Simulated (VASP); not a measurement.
# Be in VASP: a series of runs

The runs below take Be through single point, relaxation of the atoms, with PBE.

Program: VASP 6.6.1. These are calculated values, not measurements. Logs are shortened: lines on timing, memory, paths and dates and some standing lists are left out, and cuts for length are marked.

## (1) The cell of the first run

The cell holds a slab with vacuum, 6 atoms: a = 2.233 Å, b = 2.233 Å, c = 25.114 Å, α = 90.00°, β = 90.00°, γ = 120.00°.

## (2) Single point, PBE

The input, INCAR:

```
SYSTEM = Be
ALGO = Normal
DIPOL = 0.5 0.5 0.500
EDIFF = 1E-6
ENCUT = 520
GGA = PE
IDIPOL = 3
ISIF = 2
ISMEAR = -1
LASPH = .True.
LCHARG = .True.
LDIPOL = .True.
LELF = .True.
LREAL = .False.
LVACPOTAV = .True.
LVHAR = .True.
LWAVE = .False.
NBANDS = 15
NELM = 80
PREC = Accurate
SIGMA = 0.05
```

The input, KPOINTS:

```
k-points
0
Gamma
  19 19 1
  0 0 0
```

The input, POSCAR:

```
Be
1.0
    2.2325178445      0.0000000000      0.0000000000
   -1.1162589222      1.9334171677      0.0000000000
    0.0000000000      0.0000000000     25.1142000000
Be
6
Direct
    0.1666666665      0.3333333335      0.3185445696
    0.5000000005      0.9999999995      0.3911267416
    0.8333333335      0.6666666665      0.4637089137
    0.1666666665      0.3333333335      0.5362910857
    0.5000000005      0.9999999995      0.6088732584
    0.8333333335      0.6666666665      0.6814554304
```

Potentials or basis: VASP PAW PBE potentials, release 64 (Be).

Started as:

```
> cat potpaw_PBE.64/Be/POTCAR > POTCAR
> mpirun -np 1 vasp_std > vasp.out
```

OUTCAR:

```text
SYSTEM = Be
   EDIFF = 1E-6
   ENCUT = 520
   GGA = PE
   ISIF = 2
   ISMEAR = -1
   LASPH = .True.
   LREAL = .False.
   NELM = 80
   PREC = Accurate

 ion  position               nearest neighbor table
   1  0.167  0.333  0.319-   2 2.23   2 2.23   2 2.23
   2  0.500  1.000  0.391-   1 2.23   1 2.23   3 2.23   1 2.23   3 2.23   3 2.23
   3  0.833  0.667  0.464-   4 2.23   4 2.23   4 2.23   2 2.23   2 2.23   2 2.23
   4  0.167  0.333  0.536-   3 2.23   3 2.23   3 2.23   5 2.23   5 2.23   5 2.23
   5  0.500  1.000  0.609-   6 2.23   6 2.23   6 2.23   4 2.23   4 2.23   4 2.23
   6  0.833  0.667  0.681-   5 2.23   5 2.23   5 2.23

  LATTYP: Found a hexagonal cell.
 ALAT       =     2.2325178445
 C/A-ratio  =    11.2492717861

  Lattice vectors:

 A1 = (   2.2325178445,   0.0000000000,   0.0000000000)
 A2 = (  -1.1162589222,   1.9334171677,   0.0000000000)
 A3 = (   0.0000000000,   0.0000000000,  25.1142000000)

Analysis of symmetry for initial positions (statically):
=====================================================================
 Subroutine PRICEL returns:
 Original cell was already a primitive cell.

 Routine SETGRP: Setting up the symmetry group for a
 hexagonal supercell.

 Subroutine GETGRP returns: Found 12 space group operations
 (whereof  4 operations were pure point group operations)
 out of a pool of 24 trial point group operations.

The static configuration has the point symmetry C_2h.
 The point group associated with its full space group is D_3d.

Analysis of symmetry for dynamics (positions and initial velocities):
=====================================================================
 Subroutine PRICEL returns:
 Original cell was already a primitive cell.

 Routine SETGRP: Setting up the symmetry group for a
 hexagonal supercell.

 Subroutine GETGRP returns: Found 12 space group operations
 (whereof  4 operations were pure point group operations)
 out of a pool of 24 trial point group operations.

The dynamic configuration has the point symmetry C_2h.
 The point group associated with its full space group is D_3d.

 Subroutine INISYM returns: Found 12 space group operations
 (whereof  4 operations are pure point group operations),
 and found     1 'primitive' translations

----------------------------------------------------------------------------------------

                                     Primitive cell

  volume of cell :     108.4026

[... 113 lines left out ...]
   IALGO  =     38    algorithm
   IMIX   =      4    mixing-type and parameters
     AMIX     =   0.40;   BMIX     =  1.00
     AMIX_MAG =   1.60;   BMIX_MAG =  1.00
  volume/ion in A,a.u.               =      18.07       121.92
  Fermi-wavevector in a.u.,A,eV,Ry     =   0.786059  1.485437  8.406893  0.617889
  Thomas-Fermi vector in A             =   1.890521
   LORBIT       =      0    0 simple, 1 ext, 2 COOP (PROOUT), +10 PAW based schemes
   GGA     = PE    functional components
   LHFCALC =     F    Hartree Fock is set to
   AEXX    =    0.0000 exact exchange contribution
   IVDW    =     0    specifies the selected vdW correction
   LEPSILON=     F    determine dielectric tensor
   LRPA    =     F    only Hartree local field effects (RPA)
 non-spin polarized calculation
  energy-cutoff  :      520.00
  volume of cell :      108.40
 maximum number of plane-waves:      2962
 NGX is ok and might be reduce to    18

 number of electron      12.0000000 magnetization

 dipolmoment           0.000000      0.000000      0.000000 electrons x Angstroem

 Free energy of the ion-electron system (eV)
  ---------------------------------------------------
  ext. energy  EPLUGINS =         0.00000000
  ---------------------------------------------------
  free energy    TOTEN  =       -21.42098000 eV

  energy without entropy =      -21.41254858  energy(sigma->0) =      -21.41676429

 E-fermi :  -0.0507     XC(G=0):  -5.4019

 val. band max:       -0.0794757260   @ k =   0.3158   0.1053   0.0000
 cond. band min:       0.0039367982   @ k =   0.2105   0.1053   0.0000
 fundamental gap:      0.0834125242
 Fermi energy:        -0.0507350395

 k-point     1 :       0.0000    0.0000    0.0000
  band No.  band energies     occupation
      1     -11.0127      2.00000
      2     -10.1845      2.00000
      3      -9.1029      2.00000
      4      -7.7098      2.00000
      5      -6.0837      2.00000
      6      -3.1422      2.00000
      7      -2.7162      2.00000
      8       2.2230      0.00000
      9       4.1952      0.00000
     10       4.9515      0.00000
     11       5.4133      0.00000
     12       6.5582      0.00000
     13       6.9185      0.00000
     14       8.9552      0.00000
[... 401 lines left out ...]
      2      -5.9681      2.00000
      3      -4.9086      2.00000
      4      -3.5384      2.00000
      5      -1.8642      2.00000
      6      -0.0795      1.27975
      7       1.7836      0.00000
      8       2.9288      0.00000
      9       4.0101      0.00000
     10       5.0754      0.00000
     11       6.3153      0.00000
     12       6.8157      0.00000
     13       7.9039      0.00000
     14       8.3096      0.00000
     15       9.2084      0.00000

 [... further k-points ...]

------------------------ aborting loop because EDIFF is reached ----------------------------------------

  FORCE on cell =-STRESS in cart. coord.  units (eV):
  Direction    XX          YY          ZZ          XY          YZ          ZX
  --------------------------------------------------------------------------------------
  -------------------------------------------------------------------------------------
  Total       -1.5260439     -1.5260439      1.8483853     -0.0000000     -0.0000000     -0.0000000
  in kB      -22.5547368    -22.5547368     27.3189014     -0.0000000     -0.0000000     -0.0000000
  external PRESSURE =      -5.9301907 kB  Pullay stress =       0.0000000 kB

 VOLUME and BASIS-vectors are now :
 -----------------------------------------------------------------------------
  energy-cutoff  :      520.00
  volume of cell :      108.40
      direct lattice vectors                 reciprocal lattice vectors
     2.232517844  0.000000000  0.000000000     0.447924751  0.258609476  0.000000000
    -1.116258922  1.933417168  0.000000000     0.000000000  0.517218951  0.000000000
     0.000000000  0.000000000 25.114200000     0.000000000  0.000000000  0.039818111

 POSITION                                       TOTAL-FORCE (eV/Angst)
 -----------------------------------------------------------------------------------
     -0.00000      0.64447      7.99999         0.000000      0.000000     -0.224247
      0.00000      1.93342      9.82284        -0.000000      0.000000      0.027333
      1.11626      1.28894     11.64568         0.000000     -0.000000      0.024327
     -0.00000      0.64447     13.46852        -0.000000      0.000000     -0.024327
      0.00000      1.93342     15.29136         0.000000     -0.000000     -0.027333
      1.11626      1.28894     17.11421        -0.000000     -0.000000      0.224247
 -----------------------------------------------------------------------------------
    total drift:                                0.000000     -0.000000      0.000001

  FREE ENERGIE OF THE ION-ELECTRON SYSTEM (eV)
  ---------------------------------------------------
  free  energy   TOTEN  =       -21.4209799992 eV

  energy  without entropy=      -21.4125485837  energy(sigma->0) =      -21.41676429

 vacuum level on the upper side and lower side of the slab         5.268         5.268
```

OSZICAR:

```text
N       E                     dE             d eps       ncg     rms          rms(c)
DAV:   1     0.230434731743E+02    0.23043E+02   -0.45329E+03  1200   0.610E+02
DAV:   2    -0.204095377236E+02   -0.43453E+02   -0.40328E+02  1694   0.123E+02
DAV:   3    -0.221477028773E+02   -0.17382E+01   -0.17117E+01  1669   0.213E+01
[... 12 lines left out ...]
DAV:  16    -0.214209294353E+02   -0.13661E-03   -0.12000E-05  1297   0.101E-02    0.156E-03
DAV:  17    -0.214209460787E+02   -0.16643E-04   -0.38051E-07  1386   0.267E-03    0.903E-04
DAV:  18    -0.214209765501E+02   -0.30471E-04   -0.15471E-06  1235   0.327E-03    0.294E-04
DAV:  19    -0.214209793026E+02   -0.27525E-05   -0.75544E-08  1312   0.956E-04    0.136E-04
DAV:  20    -0.214209799992E+02   -0.69655E-06   -0.20515E-08  1104   0.425E-04
   1 F= -.21420980E+02 E0= -.21416764E+02  d E =-.843142E-02
```

Wall time 52 s (1 thread of Intel Xeon 8481C, shared host); peak memory 0.24 GiB.

What came out:

* Free energy: -21.4210 eV
* Largest force: 0.224 eV/Å
* Band gap on the k mesh: zero (bands 6 and 7 overlap by 3.90 eV)

Forces on the atoms (eV/Å):
```
Be   0.000  0.000 -0.224
Be   0.000  0.000  0.027
Be   0.000  0.000  0.024
Be   0.000  0.000 -0.024
Be   0.000  0.000 -0.027
Be   0.000  0.000  0.224
```

## (3) Single point, PBE

The input, INCAR:

```
SYSTEM = Be
PREC = Accurate
ENCUT = 520
EDIFF = 1E-7
ISMEAR = -1
SIGMA = 0.05
LREAL = .FALSE.
LASPH = .TRUE.
NELM = 100
ALGO = Normal
ISIF = 2
LWAVE = .FALSE.
LCHARG = .FALSE.
LDIPOL = .TRUE.
IDIPOL = 3
DIPOL = 0.5 0.5 0.500
GGA = PE
NBANDS = 15
```

The input, KPOINTS:

```
regular mesh
0
G
  19 19 1
  0 0 0
```

The input, POSCAR:

```
Be
1.0
    2.2325178445      0.0000000000      0.0000000000
   -1.1162589222      1.9334171677      0.0000000000
    0.0000000000      0.0000000000     25.1142000000
Be
6
Direct
    0.1666666667      0.3333333333      0.3142588781
    0.5000000000      1.0000000000      0.3889480226
    0.8333333333      0.6666666667      0.4630925333
    0.1666666667      0.3333333333      0.5369074668
    0.5000000000      1.0000000000      0.6110519770
    0.8333333333      0.6666666667      0.6857411217
```

Potentials or basis: VASP PAW PBE potentials, release 64 (Be).

Started as:

```
> cat potpaw_PBE.64/Be/POTCAR > POTCAR
> mpirun -np 1 vasp_std > vasp.out
```

Wall time 64 s (1 thread of Intel Xeon 8481C, shared host); peak memory 0.25 GiB.

The run converged. Its results:

| Property | Result |
| --- | --- |
| Free energy | -21.4434 eV |
| Largest force | 0.010 eV/Å |
| Band gap on the k mesh | zero (bands 6 and 7 overlap by 3.96 eV) |

Forces on the atoms (eV/Å):
```
Be   0.000  0.000 -0.010
Be   0.000  0.000  0.010
Be   0.000  0.000  0.000
Be   0.000  0.000  0.000
Be   0.000  0.000 -0.010
Be   0.000  0.000  0.010
```

Levels at points of the mesh, in eV from the Fermi level:
```tsv
k point	band 2	band 3	band 4	band 5	band 6	band 7	band 8	band 9	band 10	band 11
(0.00, 0.00, 0.00)	-9.96	-8.92	-7.58	-6.02	-3.15	-2.71	1.95	4.04	4.93	5.35
```

## (4) Relaxation of the atoms, PBE

The input, INCAR:

```
ALGO = Normal
DIPOL = 0.5 0.5 0.500
EDIFF = 1E-6
EDIFFG = -0.01
ENCUT = 520
GGA = PE
IBRION = 2
IDIPOL = 3
ISIF = 2
ISMEAR = -1
LASPH = T
LCHARG = F
LDIPOL = T
LREAL = F
LWAVE = F
NELM = 60
NSW = 32
PREC = Accurate
SIGMA = 0.05
```

The input, KPOINTS:

```
k-points
0
Gamma
  19 19 1
```

POSCAR is that of step 3.

Potentials or basis: VASP PAW PBE potentials, release 64 (Be).

Started as:

```
> cat potpaw_PBE.64/Be/POTCAR > POTCAR
> mpirun -np 1 vasp_std > vasp.out
```

OUTCAR:

```text
EDIFF = 1E-6
   EDIFFG = -0.01
   ENCUT = 520
   GGA = PE
   IBRION = 2
   ISIF = 2
   ISMEAR = -1
   LASPH = T
   LREAL = F
   NELM = 60
   NSW = 32
   PREC = Accurate

 ion  position               nearest neighbor table
   1  0.167  0.333  0.314-   2 2.28   2 2.28   2 2.28
   2  0.500  0.000  0.389-   3 2.26   3 2.26   3 2.26   1 2.28   1 2.28   1 2.28
   3  0.833  0.667  0.463-   4 2.26   4 2.26   4 2.26   2 2.26   2 2.26   2 2.26
   4  0.167  0.333  0.537-   3 2.26   3 2.26   3 2.26   5 2.26   5 2.26   5 2.26
   5  0.500  0.000  0.611-   4 2.26   4 2.26   4 2.26   6 2.28   6 2.28   6 2.28
   6  0.833  0.667  0.686-   5 2.28   5 2.28   5 2.28

  LATTYP: Found a hexagonal cell.
 ALAT       =     2.2325178445
 C/A-ratio  =    11.2492717861

  Lattice vectors:

 A1 = (   2.2325178445,   0.0000000000,   0.0000000000)
 A2 = (  -1.1162589222,   1.9334171677,   0.0000000000)
 A3 = (   0.0000000000,   0.0000000000,  25.1142000000)

Analysis of symmetry for initial positions (statically):
=====================================================================
 Subroutine PRICEL returns:
 Original cell was already a primitive cell.

 Routine SETGRP: Setting up the symmetry group for a
 hexagonal supercell.

 Subroutine GETGRP returns: Found 12 space group operations
 (whereof  4 operations were pure point group operations)
 out of a pool of 24 trial point group operations.

The static configuration has the point symmetry C_2h.
 The point group associated with its full space group is D_3d.

Analysis of symmetry for dynamics (positions and initial velocities):
=====================================================================
 Subroutine PRICEL returns:
 Original cell was already a primitive cell.

 Routine SETGRP: Setting up the symmetry group for a
 hexagonal supercell.

 Subroutine GETGRP returns: Found 12 space group operations
[... 202 lines left out ...]

 dipolmoment           0.000000      0.000000      0.000000 electrons x Angstroem

 Free energy of the ion-electron system (eV)
  ---------------------------------------------------
  ext. energy  EPLUGINS =         0.00000000
  ---------------------------------------------------
  free energy    TOTEN  =       -21.44339575 eV

  energy without entropy =      -21.43562714  energy(sigma->0) =      -21.43951145

 E-fermi :  -0.0343     XC(G=0):  -5.4711

 val. band max:       -0.0571713600   @ k =   0.3158   0.1053   0.0000
 cond. band min:      -0.0302587212   @ k =   0.2105   0.1053   0.0000
 fundamental gap:      0.0269126388
 Fermi energy:        -0.0343285384

 k-point     1 :       0.0000    0.0000    0.0000
  band No.  band energies     occupation
      1     -10.8175      2.00000
      2      -9.9946      2.00000
      3      -8.9505      2.00000
      4      -7.6133      2.00000
      5      -6.0511      2.00000
      6      -3.1800      2.00000
      7      -2.7478      2.00000
      8       1.9161      0.00000
      9       4.0021      0.00000
     10       4.8944      0.00000
[... 287 lines left out ...]
 k-point    24 :       0.3158    0.1053    0.0000
  band No.  band energies     occupation
      1      -6.5659      2.00000
      2      -5.7552      2.00000
      3      -4.7308      2.00000
      4      -3.4145      2.00000
      5      -1.8102      2.00000
      6      -0.0572      1.22454
      7       1.8328      0.00000
      8       3.0101      0.00000
      9       4.1026      0.00000
     10       5.1782      0.00000

 [... further k-points ...]

------------------------ aborting loop because EDIFF is reached ----------------------------------------

 vacuum level on the upper side and lower side of the slab       (xc-potential included)        -0.112        -0.112

  FORCE on cell =-STRESS in cart. coord.  units (eV):
  Direction    XX          YY          ZZ          XY          YZ          ZX
  --------------------------------------------------------------------------------------
  -------------------------------------------------------------------------------------
  Total       -1.5851879     -1.5851879      0.0328230     -0.0000000      0.0000000      0.0000000
  in kB      -23.4288777    -23.4288777      0.4851197     -0.0000000      0.0000000      0.0000000
  external PRESSURE =     -15.4575453 kB  Pullay stress =       0.0000000 kB

 VOLUME and BASIS-vectors are now :
 -----------------------------------------------------------------------------
  energy-cutoff  :      520.00
  volume of cell :      108.40
      direct lattice vectors                 reciprocal lattice vectors
     2.232517844  0.000000000  0.000000000     0.447924751  0.258609476  0.000000000
    -1.116258922  1.933417168  0.000000000     0.000000000  0.517218951  0.000000000
     0.000000000  0.000000000 25.114200000     0.000000000  0.000000000  0.039818111

 POSITION                                       TOTAL-FORCE (eV/Angst)
 -----------------------------------------------------------------------------------
      0.00000      0.64447      7.89187         0.000000      0.000000     -0.007520
      1.11626      0.00000      9.76860        -0.000000      0.000000      0.006378
      1.11626      1.28894     11.63022        -0.000000      0.000000      0.001140
      0.00000      0.64447     13.48398         0.000000      0.000000     -0.001140
      0.00000      1.93342     15.34560         0.000000     -0.000000     -0.006378
      1.11626      1.28894     17.22233        -0.000000      0.000000      0.007520
 -----------------------------------------------------------------------------------
    total drift:                               -0.000000      0.000000      0.000001

  FREE ENERGIE OF THE ION-ELECTRON SYSTEM (eV)
  ---------------------------------------------------
  free  energy   TOTEN  =       -21.4433957514 eV

  energy  without entropy=      -21.4356271416  energy(sigma->0) =      -21.43951145

 reached required accuracy - stopping structural energy minimisation

 vacuum level on the upper side and lower side of the slab         5.161         5.161
```

Run time: 50 s. Hardware: 1 thread of Intel Xeon 8481C, shared host; peak memory 0.25 GiB.

What came out:

* Free energy: -21.4434 eV
* Energy gained by relaxing: 0.0 meV/atom
* Ionic steps: 2
* Largest force after relaxing: 0.008 eV/Å
* Band gap on the k mesh: zero (bands 6 and 7 overlap by 3.96 eV)

Forces in eV/Å, atoms in the order of the input:
```
Be   0.000  0.000 -0.008
Be   0.000  0.000  0.006
Be   0.000  0.000  0.001
Be   0.000  0.000 -0.001
Be   0.000  0.000 -0.006
Be   0.000  0.000  0.008
```

Final structure:
```yaml
crystal:
  lattice:
    - [2.23252, 0.00000, 0.00000]
    - [-1.11626, 1.93342, 0.00000]
    - [0.00000, 0.00000, 25.11420]
  atoms:
    - { symbol: Be, position: [0.16667, 0.33333, 0.31424] }
    - { symbol: Be, position: [0.50000, 0.00000, 0.38897] }
    - { symbol: Be, position: [0.83333, 0.66667, 0.46309] }
    - { symbol: Be, position: [0.16667, 0.33333, 0.53691] }
    - { symbol: Be, position: [0.50000, 0.00000, 0.61103] }
    - { symbol: Be, position: [0.83333, 0.66667, 0.68576] }
```

Levels at points of the mesh, in eV from the Fermi level:
```
           k point  band 2  band 3  band 4  band 5  band 6  band 7  band 8  band 9  band 10
(0.00, 0.00, 0.00)   -9.96   -8.92   -7.58   -6.02   -3.15   -2.71    1.95    4.04     4.93
```

## (5) The runs side by side

| task | cell | gap on the mesh (eV) | largest force (eV/Å) |
| --- | --- | --- | --- |
| single point | a = 2.233, b = 2.233, c = 25.114 Å, angles 90.0, 90.0, 120.0°, 6 atoms, atomic positions A | none | 0.22 |
| single point | a = 2.233, b = 2.233, c = 25.114 Å, angles 90.0, 90.0, 120.0°, 6 atoms, atomic positions B | none | 0.01 |
| relaxation of the atoms | atoms relaxed from a = 2.233, b = 2.233, c = 25.114 Å, angles 90.0, 90.0, 120.0°, 6 atoms, atomic positions B | none | 0.01 |

Alike in all rows: level PBE; potentials or basis VASP PAW PBE potentials, release 64 (Be); no spin polarisation; k mesh 19 × 19 × 1; cutoff (eV) 520; smearing fermi-dirac 0.05 eV.

Total energies depend on the potentials used, so only differences within one code and one set of settings carry meaning.

The gap in the log of VASP goes by the Fermi energy; the results here count the filled bands.